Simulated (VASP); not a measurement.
# Ti3Se (Fm-3m) in VASP: single point with PBE

Aim: the single point of Ti3Se with PBE.

Program: VASP 6.6.1. These are calculated values, not measurements. Logs are shortened: lines on timing, memory, paths and dates and some standing lists are left out, and cuts for length are marked.

## 1. The cell of the first run

The structure is cubic, space group Fm-3m (No. 225). The conventional cell has a = 6.348 Å, b = 6.348 Å, c = 6.348 Å, α = 90.00°, β = 90.00°, γ = 90.00°. Ti (site symmetry -43m) has 10 Ti at 2.75 to 3.17 Å and 4 Se at 2.75 Å within 3.6 Å. Ti (site symmetry m-3m) has 8 Ti at 2.75 Å and 6 Se at 3.17 Å within 3.6 Å. Within 3.6 Å of Se (site symmetry m-3m) lie 14 Ti at 2.75 to 3.17 Å.

## 2. Single point, PBE

Contents of INCAR:

```
SYSTEM = Ti3Se
PREC     = Accurate       ! precision mode
ENCUT    = 500            ! plane-wave cutoff, eV
EDIFF    = 1E-6           ! SCF threshold, eV
ISMEAR   = 0              ! smearing method
SIGMA    = 0.2            ! smearing width, eV
LREAL    = .FALSE.        ! projectors in reciprocal space
LASPH    = .TRUE.         ! aspherical terms in the spheres
NELM     = 120            ! most SCF steps
ALGO     = Normal         ! electronic algorithm
ISIF     = 2              ! what is computed and relaxed
LWAVE    = .FALSE.        ! write WAVECAR
LCHARG   = .FALSE.        ! write CHGCAR
GGA      = PE             ! functional
NBANDS   = 52             ! bands
GGA_COMPAT= .FALSE.
```

Contents of KPOINTS:

```
Automatic mesh
0
G
  6 6 6
  0 0 0
```

Contents of POSCAR:

```
Ti3Se
1.0
   -3.1739658692      0.0000000000     -3.1739658692
   -3.1739658692     -3.1739658692      0.0000000000
   -6.3479317384      3.1739658692      3.1739658692
Ti Se
6 2
Direct
    0.6250000000      0.6250000000      0.1250000000
    0.1250000000      0.1250000000      0.6250000000
    0.8750000000      0.8750000000      0.3750000000
    0.3750000000      0.3750000000      0.8750000000
    0.2500000000      0.2500000000      0.2500000000
    0.7500000000      0.7500000000      0.7500000000
    0.0000000000      0.0000000000      0.0000000000
    0.5000000000      0.5000000000      0.5000000000
```

Potentials or basis: VASP PAW PBE potentials, release 64 (Ti_sv, Se).

Launch:

```
> cat potpaw_PBE.64/Ti_sv/POTCAR potpaw_PBE.64/Se/POTCAR > POTCAR
> mpirun -np 1 vasp_std > vasp.out
```

OUTCAR:

```text
SYSTEM = Ti3Se
   PREC = Accurate
   ENCUT = 500
   EDIFF = 1E-6
   ISMEAR = 0
   LREAL = .FALSE.
   LASPH = .TRUE.
   NELM = 120
   ISIF = 2
   GGA = PE

 ion  position               nearest neighbor table
   1  0.625  0.625  0.125-   5 2.75   5 2.75   5 2.75   6 2.75   7 2.75   8 2.75   7 2.75   7 2.75

   2  0.125  0.125  0.625-   6 2.75   6 2.75   5 2.75   6 2.75   7 2.75   8 2.75   8 2.75   8 2.75

   3  0.875  0.875  0.375-   8 2.75   8 2.75   5 2.75   6 2.75   7 2.75   8 2.75   5 2.75   5 2.75

   4  0.375  0.375  0.875-   7 2.75   7 2.75   5 2.75   6 2.75   7 2.75   8 2.75   6 2.75   6 2.75

   5  0.250  0.250  0.250-   3 2.75   3 2.75   1 2.75   2 2.75   3 2.75   4 2.75   1 2.75   1 2.75

   6  0.750  0.750  0.750-   4 2.75   4 2.75   1 2.75   2 2.75   3 2.75   4 2.75   2 2.75   2 2.75

   7  0.000  0.000  0.000-   1 2.75   1 2.75   1 2.75   2 2.75   3 2.75   4 2.75   4 2.75   4 2.75

   8  0.500  0.500  0.500-   2 2.75   2 2.75   1 2.75   2 2.75   3 2.75   4 2.75   3 2.75   3 2.75

  LATTYP: Found a trigonal (rhomboedric) cell.
 ALAT       =     7.7745968405
 COS(alpha) =     0.8333333333

  Lattice vectors:

 A1 = (  -3.1739658692,   3.1739658692,   6.3479317384)
 A2 = (  -3.1739658692,   6.3479317384,   3.1739658692)
 A3 = (  -6.3479317384,   3.1739658692,   3.1739658692)

Analysis of symmetry for initial positions (statically):
=====================================================================
 Subroutine PRICEL returns following result:

  LATTYP: Found a face centered cubic cell.
 ALAT       =     6.3479317384

  Lattice vectors:

 A1 = (   3.1739658692,   0.0000000000,  -3.1739658692)
 A2 = (   0.0000000000,   3.1739658692,  -3.1739658692)
 A3 = (   3.1739658692,   3.1739658692,   0.0000000000)

   2 primitive cells build up your supercell.

 Routine SETGRP: Setting up the symmetry group for a
 trigonal (rhombohedral) supercell.

 Subroutine GETGRP returns: Found 12 space group operations
 (whereof 12 operations were pure point group operations)
 out of a pool of 12 trial point group operations.

The static configuration has the point symmetry D_3d.

Analysis of symmetry for dynamics (positions and initial velocities):
=====================================================================
 Subroutine PRICEL returns following result:

  LATTYP: Found a face centered cubic cell.
 ALAT       =     6.3479317384

  Lattice vectors:

 A1 = (   3.1739658692,   0.0000000000,  -3.1739658692)
 A2 = (   0.0000000000,   3.1739658692,  -3.1739658692)
 A3 = (   3.1739658692,   3.1739658692,   0.0000000000)

   2 primitive cells build up your supercell.

 Routine SETGRP: Setting up the symmetry group for a
 trigonal (rhombohedral) supercell.

 Subroutine GETGRP returns: Found 12 space group operations
 (whereof 12 operations were pure point group operations)
 out of a pool of 12 trial point group operations.

The dynamic configuration has the point symmetry D_3d.

 Subroutine INISYM returns: Found 12 space group operations
 (whereof 12 operations are pure point group operations),
 and found     2 'primitive' translations

----------------------------------------------------------------------------------------

                                     Primitive cell

  volume of cell :      63.9494

  direct lattice vectors                    reciprocal lattice vectors
     3.173965869  0.000000000 -3.173965869     0.157531625 -0.157531625 -0.157531625
     0.000000000  3.173965869 -3.173965869    -0.157531625  0.157531625 -0.157531625
     3.173965869  3.173965869  0.000000000     0.157531625  0.157531625  0.157531625

  length of vectors
     4.488665579  4.488665579  4.488665579     0.272852778  0.272852778  0.272852778

  position of ions in fractional coordinates (direct lattice)
     0.750000000  0.750000000  0.750000000
     0.250000000  0.250000000  0.250000000
     0.500000000  0.500000000  0.500000000
     0.000000000  0.000000000  0.000000000

  ion indices of the primitive-cell ions
   primitive index   ion index
                 1           1
                 2           3
                 3           6
                 4           8

----------------------------------------------------------------------------------------

 KPOINTS: Automatic mesh

Automatic generation of k-mesh.
 Grid dimensions read from file:
 generate k-points for:    6    6    6

 Generating k-lattice:

  Cartesian coordinates                     Fractional coordinates (reciprocal lattice)
    -0.013127635  0.013127635 -0.039382906     0.166666667  0.000000000  0.000000000
    -0.013127635 -0.039382906  0.013127635     0.000000000  0.166666667  0.000000000
    -0.013127635  0.013127635  0.013127635     0.000000000  0.000000000  0.166666667

  Length of vectors
     0.043539441  0.043539441  0.022737731

  Shift w.r.t. Gamma in fractional coordinates (k-lattice)
     0.000000000  0.000000000  0.000000000

 Subroutine IBZKPT returns following result:
 ===========================================

 Found     32 irreducible k-points:

 Following reciprocal coordinates:
            Coordinates               Weight
  0.000000  0.000000  0.000000      1.000000
  0.166667  0.000000  0.000000      6.000000
  0.333333  0.000000 -0.000000      6.000000
  0.500000  0.000000 -0.000000      3.000000
  0.166667  0.166667  0.000000      6.000000
  0.333333  0.166667  0.000000     12.000000
[... 16 lines left out ...]
 -0.166667  0.500000  0.166667     12.000000
 -0.333333 -0.333333  0.166667      6.000000
 [... further k-points ...]
   k-points           NKPTS =     32   k-points in BZ     NKDIM =     32   number of bands    NBANDS=     52
   number of dos      NEDOS =    301   number of ions     NIONS =      8
   total plane-waves  NPLWV =  77760
   dimension x,y,z NGX =    36 NGY =   36 NGZ =   60
   dimension x,y,z NGXF=    72 NGYF=   72 NGZF=  120
   ions per type =               6   2
   NGX,Y,Z   is equivalent  to a cutoff of  13.33, 13.33, 12.83 a.u.
   NGXF,Y,Z  is equivalent  to a cutoff of  26.67, 26.67, 25.66 a.u.
 SYSTEM =  Ti3Se
   PREC   = accura    normal or accurate (medium, high low for compatibility)
   ISTART =      0    job   : 0-new  1-cont  2-samecut
   ICHARG =      2    charge: 1-file 2-atom 10-const
   ISPIN  =      1    spin polarized calculation?
   LNONCOLLINEAR =      F non collinear calculations
   LSORBIT =      F    spin-orbit coupling
   LASPH  =      T    aspherical Exc in radial PAW
   ENCUT  =  500.0 eV  36.75 Ry    6.06 a.u.   8.18  8.18 14.17*2*pi/ulx,y,z
   NELM   =    120;   NELMIN=  2; NELMDL= -5     # of ELM steps
   EDIFF  = 0.1E-05   stopping-criterion for ELM
   LREAL  =      F    real-space projection
   EDIFFG = 0.1E-04   stopping-criterion for IOM
   NSW    =      0    number of steps for IOM
   IBRION =     -1    ionic relax: 0-MD 1-quasi-New 2-CG
   NFREE  =      0    steps in history (QN), initial steepest desc. (CG)
   ISIF   =      2    stress and relaxation
   ISYM   =      2    0-nonsym 1-usesym 2-fastsym
   POTIM  = 0.5000    time-step for ionic-motion
   TEBEG  =    0.0;   TEEND  =   0.0 temperature during run
   PSTRESS=    0.0 pullay stress
   NELECT =      84.0000    total number of electrons
   NUPDOWN=      -1.0000    fix difference up-down
   EMIN   =  10.00;   EMAX   =-10.00  energy-range for DOS
   EFERMI =   0.00;   METHOD = LEGACY
   ISMEAR =     0;   SIGMA  =   0.20  broadening in eV -4-tet -1-fermi 0-gaus
   EFERMI_NEDOS =   21; number of points for ismear=-14 and -15
   IALGO  =     38    algorithm
   IMIX   =      4    mixing-type and parameters
     AMIX     =   0.40;   BMIX     =  1.00
     AMIX_MAG =   1.60;   BMIX_MAG =  1.00
  volume/ion in A,a.u.               =      15.99       107.89
  Fermi-wavevector in a.u.,A,eV,Ry     =   1.423024  2.689126 27.551776  2.024998
  Thomas-Fermi vector in A             =   2.543666
   LORBIT       =      0    0 simple, 1 ext, 2 COOP (PROOUT), +10 PAW based schemes
   GGA     = PE    functional components
   LHFCALC =     F    Hartree Fock is set to
   AEXX    =    0.0000 exact exchange contribution
   IVDW    =     0    specifies the selected vdW correction
   LEPSILON=     F    determine dielectric tensor
   LRPA    =     F    only Hartree local field effects (RPA)
 non-spin polarized calculation
 Gauss-broadening in eV      SIGMA  =   0.20
  energy-cutoff  :      500.00
  volume of cell :      127.90
 maximum number of plane-waves:      3268
 NGX is ok and might be reduce to    36

 number of electron      83.9999997 magnetization

 Free energy of the ion-electron system (eV)
  ---------------------------------------------------
  ext. energy  EPLUGINS =         0.00000000
  ---------------------------------------------------
  free energy    TOTEN  =       -54.67035810 eV

  energy without entropy =      -54.43802681  energy(sigma->0) =      -54.55419245

 E-fermi :   9.5442     XC(G=0): -11.8144

 val. band max:        9.5393923771   @ k =   0.3333   0.1667   0.0000
 cond. band min:       9.5516329022   @ k =  -0.3333   0.3333   0.1667
 fundamental gap:      0.0122405252
 Fermi energy:         9.5442370839

 k-point     1 :       0.0000    0.0000    0.0000
  band No.  band energies     occupation
      1     -47.0828      2.00000
      2     -47.0441      2.00000
      3     -47.0385      2.00000
      4     -47.0157      2.00000
      5     -46.4997      2.00000
      6     -46.4833      2.00000
[... 44 lines left out ...]
     51      11.5259      0.00000
     52      11.5264      0.00000

 k-point     2 :       0.1667    0.0000    0.0000
  band No.  band energies     occupation
      1     -47.0765      2.00000
      2     -47.0432      2.00000
      3     -47.0376      2.00000
      4     -47.0184      2.00000
      5     -46.5015      2.00000
      6     -46.4870      2.00000
[... 44 lines left out ...]
     51      11.5574      0.00000
     52      11.8052      0.00000

 k-point     3 :       0.3333    0.0000   -0.0000
  band No.  band energies     occupation
      1     -47.0615      2.00000
      2     -47.0398      2.00000
      3     -47.0384      2.00000
      4     -47.0252      2.00000
      5     -46.5043      2.00000
      6     -46.4955      2.00000
[... 44 lines left out ...]
     51      11.5674      0.00000
     52      11.6025      0.00000
[... 1046 lines left out ...]
 k-point    23 :      -0.1667    0.5000    0.1667
  band No.  band energies     occupation
      1     -47.0487      2.00000
      2     -47.0426      2.00000
      3     -47.0371      2.00000
      4     -47.0309      2.00000
      5     -46.5028      2.00000
      6     -46.5028      2.00000
[... 44 lines left out ...]
     51      11.3958      0.00000
     52      11.4202      0.00000

 k-point    24 :      -0.3333   -0.3333    0.1667
  band No.  band energies     occupation
      1     -47.0556      2.00000
      2     -47.0511      2.00000
      3     -47.0294      2.00000
      4     -47.0289      2.00000
      5     -46.5024      2.00000
      6     -46.4973      2.00000
[... 44 lines left out ...]
     51      11.4389      0.00000
     52      11.6323      0.00000

 [... further k-points ...]
[... 5 lines left out ...]
  --------------------------------------------------------------------------------------
  -------------------------------------------------------------------------------------
  Total        0.2023946      0.2023946      0.2023946      0.0257274     -0.0257274      0.0257274
  in kB        2.5353780      2.5353780      2.5353780      0.3222845     -0.3222845      0.3222845
  external PRESSURE =       2.5353780 kB  Pullay stress =       0.0000000 kB

 VOLUME and BASIS-vectors are now :
 -----------------------------------------------------------------------------
  energy-cutoff  :      500.00
  volume of cell :      127.90
      direct lattice vectors                 reciprocal lattice vectors
    -3.173965869  0.000000000 -3.173965869    -0.078765812  0.078765812 -0.236297437
    -3.173965869 -3.173965869  0.000000000    -0.078765812 -0.236297437  0.078765812
    -6.347931738  3.173965869  3.173965869    -0.078765812  0.078765812  0.078765812

 POSITION                                       TOTAL-FORCE (eV/Angst)
 -----------------------------------------------------------------------------------
     -4.76095     -1.58698     -1.58698        -0.001770      0.001770      0.001770
     -4.76095      1.58698      1.58698        -0.001770      0.001770      0.001770
     -7.93491     -1.58698     -1.58698         0.001770     -0.001770     -0.001770
     -7.93491      1.58698      1.58698         0.001770     -0.001770     -0.001770
     -3.17397      0.00000      0.00000        -0.000000     -0.000000      0.000000
     -9.52190      0.00000      0.00000        -0.000000     -0.000000      0.000000
      0.00000      0.00000      0.00000        -0.000000      0.000000      0.000000
     -6.34793      0.00000      0.00000        -0.000000      0.000000      0.000000
 -----------------------------------------------------------------------------------
    total drift:                               -0.000000      0.000000     -0.000000

  FREE ENERGIE OF THE ION-ELECTRON SYSTEM (eV)
  ---------------------------------------------------
  free  energy   TOTEN  =       -54.6703580983 eV

  energy  without entropy=      -54.4380268081  energy(sigma->0) =      -54.55419245
```

Run time: 4.5 min. Hardware: 1 thread of Intel Xeon Platinum 8259CL at 2.50GHz (Skylake/Cascade Lake), shared host; peak memory 0.34 GiB.

What came out:

* Free energy: -54.6704 eV
* Pressure: 0.3 GPa
* Band gap on the k mesh: zero (bands 42 and 43 overlap by 0.38 eV)

Levels at points of the mesh, in eV from the Fermi level:
```csv
k point,band 39,band 40,band 41,band 42,band 43,band 44,band 45,band 46
"(0.00, 0.00, 0.00)",-0.52,-0.52,-0.24,-0.24,-0.24,-0.19,0.64,0.64
"(0.50, 0.00, 0.00)",-0.18,-0.18,-0.10,-0.10,0.39,0.39,0.44,0.44
"(0.50, 0.50, 0.00)",-0.52,-0.52,-0.38,-0.38,-0.19,0.64,0.64,0.94
"(0.00, 0.00, 0.50)",-0.39,-0.39,-0.39,-0.39,-0.27,-0.27,0.98,0.98
```
